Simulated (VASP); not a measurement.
# NaI (Fm-3m) in VASP: vibrations by perturbation theory with LDA

Aim: the vibrations by perturbation theory of NaI with LDA.

Everything below comes from runs of VASP 6.6.1. Logs are shortened: lines on timing, memory, paths and dates and some standing lists are left out, and cuts for length are marked.

### Step 1. The cell of the first run

It takes space group Fm-3m (No. 225, cubic). Conventional cell: a = 6.261 Å, b = 6.261 Å, c = 6.261 Å, α = 90.00°, β = 90.00°, γ = 90.00°. Within 4.1 Å of Na (site symmetry m-3m) lie 6 I at 3.13 Å. Within 4.1 Å of I (site symmetry m-3m) lie 6 Na at 3.13 Å.

### Step 2. Vibrations by perturbation theory, LDA

Input file INCAR:

```
SYSTEM = NaI
  PREC = Accurate
  ENCUT = 500
  EDIFF = 1E-8
  ISMEAR = 0
  SIGMA = 0.01
  LREAL = .False.
  LASPH = .True.
  NELM = 120
  ALGO = Normal
  ISIF = 2
  LWAVE = .False.
  LCHARG = .True.
  GGA = CA
  IBRION = 8
  NSW = 1
  LEPSILON = .True.
  GGA_COMPAT = .False.
```

Input file KPOINTS:

```
Automatic mesh
0
Gamma
  6 6 6
  0 0 0
```

Input file POSCAR:

```
NaI
1.0
    0.0000000000      3.1305432321      3.1305432321
    3.1305432321      0.0000000000      3.1305432321
    3.1305432321      3.1305432321      0.0000000000
Na I
1 1
Direct
    0.0000000000      0.0000000000      0.0000000000
    0.5000000000      0.5000000000      0.5000000000
```

Potentials or basis: VASP PAW LDA potentials, release 64 (Na_pv, I).

On the command line:

```
$ cat potpaw_LDA.64/Na_pv/POTCAR potpaw_LDA.64/I/POTCAR > POTCAR
$ mpirun -np 1 vasp_std > vasp.out
```

OUTCAR:

```text
SYSTEM = NaI
   PREC = Accurate
   ENCUT = 500
   EDIFF = 1E-8
   ISMEAR = 0
   LREAL = .False.
   LASPH = .True.
   NELM = 120
   ISIF = 2
   GGA = CA
   IBRION = 8
   NSW = 1
   LEPSILON = .True.

 ion  position               nearest neighbor table
   1  0.000  0.000  0.000-   2 3.13   2 3.13   2 3.13   2 3.13   2 3.13   2 3.13
   2  0.500  0.500  0.500-   1 3.13   1 3.13   1 3.13   1 3.13   1 3.13   1 3.13

  LATTYP: Found a face centered cubic cell.
 ALAT       =     6.2610864642

  Lattice vectors:

 A1 = (   0.0000000000,   3.1305432321,   3.1305432321)
 A2 = (   3.1305432321,   0.0000000000,   3.1305432321)
 A3 = (   3.1305432321,   3.1305432321,   0.0000000000)

Analysis of symmetry for initial positions (statically):
=====================================================================
 Subroutine PRICEL returns:
 Original cell was already a primitive cell.

 Routine SETGRP: Setting up the symmetry group for a
 face centered cubic supercell.

 Subroutine GETGRP returns: Found 48 space group operations
 (whereof 48 operations were pure point group operations)
 out of a pool of 48 trial point group operations.

The static configuration has the point symmetry O_h .

Analysis of symmetry for dynamics (positions and initial velocities):
=====================================================================
 Subroutine PRICEL returns:
 Original cell was already a primitive cell.

 Routine SETGRP: Setting up the symmetry group for a
 face centered cubic supercell.

 Subroutine GETGRP returns: Found 48 space group operations
 (whereof 48 operations were pure point group operations)
 out of a pool of 48 trial point group operations.

The dynamic configuration has the point symmetry O_h .

 Subroutine INISYM returns: Found 48 space group operations
 (whereof 48 operations are pure point group operations),
 and found     1 'primitive' translations

----------------------------------------------------------------------------------------

                                     Primitive cell

  volume of cell :      61.3605

  direct lattice vectors                    reciprocal lattice vectors
     0.000000000  3.130543232  3.130543232    -0.159716689  0.159716689  0.159716689
     3.130543232  0.000000000  3.130543232     0.159716689 -0.159716689  0.159716689
     3.130543232  3.130543232  0.000000000     0.159716689  0.159716689 -0.159716689

  length of vectors
     4.427256696  4.427256696  4.427256696     0.276637420  0.276637420  0.276637420

  position of ions in fractional coordinates (direct lattice)
     0.000000000  0.000000000  0.000000000
     0.500000000  0.500000000  0.500000000

  ion indices of the primitive-cell ions
   primitive index   ion index
                 1           1
                 2           2

----------------------------------------------------------------------------------------

 KPOINTS: Automatic mesh

Automatic generation of k-mesh.
 Grid dimensions read from file:
 generate k-points for:    6    6    6

 Generating k-lattice:

  Cartesian coordinates                     Fractional coordinates (reciprocal lattice)
    -0.026619448  0.026619448  0.026619448     0.166666667  0.000000000  0.000000000
     0.026619448 -0.026619448  0.026619448     0.000000000  0.166666667  0.000000000
     0.026619448  0.026619448 -0.026619448     0.000000000  0.000000000  0.166666667
[... 361 lines left out ...]
  free energy    TOTEN  =        -0.49612633 eV

  energy without entropy =       -0.49612633

------------------------ aborting loop because EDIFF is reached ----------------------------------------

--------------------------------------- Ionic step        2  -------------------------------------------

------------------------ aborting loop because EDIFF is reached ----------------------------------------

--------------------------------------- Ionic step        3  -------------------------------------------

------------------------ aborting loop because EDIFF is reached ----------------------------------------

 PIEZOELECTRIC TENSOR FIELD DIRECTION 3  (e Angst)
 -----------------------------------------------------------------------------
    -0.00009  0.00000 -0.00000           (  0.00001  0.00000 -0.00000)
     0.00000 -0.00009 -0.00000           (  0.00000  0.00001  0.00000)
    -0.00000  0.00000 -0.00134           ( -0.00000  0.00000  0.00001)

 PIEZOELECTRIC TENSOR FIELD DIRECTION 3  (C/m^2)
 -----------------------------------------------------------------------------
    -0.00002  0.00000 -0.00000
     0.00000 -0.00002 -0.00000
    -0.00000  0.00000 -0.00035

--------------------------------------- Ionic step        4  -------------------------------------------

------------------------ aborting loop because EDIFF is reached ----------------------------------------

[... ionic steps 5 to 6 ...]

--------------------------------------- Ionic step        7  -------------------------------------------

 Free energy of the ion-electron system (eV)
  ---------------------------------------------------
  ---------------------------------------------------
  free energy    TOTEN  =        -0.08359301 eV

  energy without entropy =       -0.08359301

------------------------ aborting loop because EDIFF is reached ----------------------------------------

 INTERNAL STRAIN TENSOR  FOR ION    2  DIRECTION 1   (eV/Angst):
 -----------------------------------------------------------------------------
    -0.00284 -0.00000  0.00000
     0.00000  0.00797 -0.00000
    -0.00000 -0.00000  0.00797

 MACROSCOPIC STATIC DIELECTRIC TENSOR (including local field effects in DFT)
 ------------------------------------------------------
           3.648483    -0.000000    -0.000000
          -0.000000     3.648483     0.000000
          -0.000000     0.000000     3.648483
 ------------------------------------------------------

 PIEZOELECTRIC TENSOR (including local field effects)  for field in x, y, z        (e  Angst)
          XX          YY          ZZ          XY          YZ          ZX
  --------------------------------------------------------------------------------
  x     0.00000     0.00000     0.00000     0.00000     0.00000     0.00000
  y     0.00000     0.00000     0.00000     0.00000     0.00000     0.00000
  z     0.00000     0.00000     0.00000     0.00000     0.00000     0.00000

 PIEZOELECTRIC TENSOR (including local field effects)  for field in x, y, z        (C/m^2)
          XX          YY          ZZ          XY          YZ          ZX
  --------------------------------------------------------------------------------
  x     0.00000     0.00000     0.00000     0.00000     0.00000     0.00000
  y     0.00000     0.00000     0.00000     0.00000     0.00000     0.00000
  z     0.00000     0.00000     0.00000     0.00000     0.00000     0.00000

 BORN EFFECTIVE CHARGES (including local field effects) (in |e|, cummulative output)
 ---------------------------------------------------------------------------------
 ion    1
    1     1.16789     0.00000     0.00000
    2    -0.00000     1.16789     0.00000
    3     0.00000     0.00000     1.16789
 ion    2
    1    -1.16789    -0.00000     0.00000
    2     0.00000    -1.16789     0.00000
    3     0.00000     0.00000    -1.16789

 INTERNAL STRAIN TENSOR FOR ION    2 for displacements in x,y,z  (eV/Angst):
          X           Y           Z          XY          YZ          ZX
  --------------------------------------------------------------------------------
  x     0.00000     0.00000     0.00000     0.00000     0.00000     0.00000
  y     0.00000     0.00000     0.00000     0.00000     0.00000     0.00000
  z     0.00000     0.00000     0.00000     0.00000     0.00000     0.00000

 SECOND DERIVATIVES (NOT SYMMETRIZED)
 ------------------------------------
               1X          1Y          1Z          2X          2Y          2Z
  1X    -1.252036    0.000000    0.000000    1.252036    0.000000    0.000000
  1Y     0.000000   -1.252036    0.000000    0.000000    1.252036    0.000000
  1Z     0.000000    0.000000   -1.252036    0.000000    0.000000    1.252036
  2X     1.232972    0.000000    0.000000   -1.232972    0.000000    0.000000
  2Y     0.000000    1.232972    0.000000    0.000000   -1.232972    0.000000
  2Z     0.000000    0.000000    1.232972    0.000000    0.000000   -1.232972

 Eigenvectors and eigenvalues of the dynamical matrix
 ----------------------------------------------------

   1 f  =    3.960390 THz    24.883866 2PiTHz  132.104400 cm-1    16.378851 meV
             X         Y         Z           dx          dy          dz
      0.000000  0.000000  0.000000     0.921196    0.000000    0.000000
      3.130543  3.130543  3.130543    -0.389100    0.000000    0.000000
[... 21 lines left out ...]
   6 f/i=    0.010890 THz     0.068424 2PiTHz    0.363250 cm-1     0.045037 meV
             X         Y         Z           dx          dy          dz
      0.000000  0.000000  0.000000    -0.081216   -0.325940   -0.196381
      3.130543  3.130543  3.130543    -0.192280   -0.771665   -0.464933

--------------------------------------------------------------------------------------------------------

 MACROSCOPIC STATIC DIELECTRIC TENSOR IONIC CONTRIBUTION
 ------------------------------------------------------
           3.237212    -0.000000     0.000000
          -0.000000     3.237212     0.000000
           0.000000     0.000000     3.237212
 ------------------------------------------------------

 ELASTIC MODULI CONTR FROM IONIC RELAXATION (kBar)
 Direction    XX          YY          ZZ          XY          YZ          ZX
 --------------------------------------------------------------------------------
 XX           0.0000      0.0000      0.0000      0.0000      0.0000      0.0000
 YY           0.0000      0.0000      0.0000      0.0000      0.0000      0.0000
 ZZ           0.0000      0.0000      0.0000      0.0000      0.0000      0.0000
 XY           0.0000      0.0000      0.0000      0.0000      0.0000      0.0000
 YZ           0.0000      0.0000      0.0000      0.0000      0.0000      0.0000
 ZX           0.0000      0.0000      0.0000      0.0000      0.0000      0.0000
 --------------------------------------------------------------------------------

 PIEZOELECTRIC TENSOR IONIC CONTR  for field in x, y, z        (C/m^2)
          XX          YY          ZZ          XY          YZ          ZX
  --------------------------------------------------------------------------------
  x     0.00000     0.00000     0.00000     0.00000     0.00000     0.00000
  y     0.00000     0.00000     0.00000     0.00000     0.00000     0.00000
  z     0.00000     0.00000     0.00000     0.00000     0.00000     0.00000
```

Run time: 2.1 min. Hardware: 1 thread of Intel Xeon 8481C, shared host; peak memory 0.22 GiB.

Results:

```
Electronic dielectric tensor (diagonal)                 : 3.65
Born charges (mean of the diagonal)                     : Na +1.17; I -1.17 e
Highest phonon frequency at Γ, LO-TO splitting left out : 132 cm⁻¹
```

Phonon frequencies in cm⁻¹ (negative: imaginary):
```
              q point        frequencies
(0.000, 0.000, 0.000)  0 0 0 132 132 132
```

Electronic dielectric tensor:
```
3.65 0.00 0.00
0.00 3.65 0.00
0.00 0.00 3.65
```

Born effective charge tensors (e):
atom 1, Na
```
1.17 0.00 0.00
0.00 1.17 0.00
0.00 0.00 1.17
```
atom 2, I
```
-1.17  0.00  0.00
 0.00 -1.17  0.00
 0.00  0.00 -1.17
```

Caveat: spin-orbit coupling is left out, which moves the levels of the heavy elements.
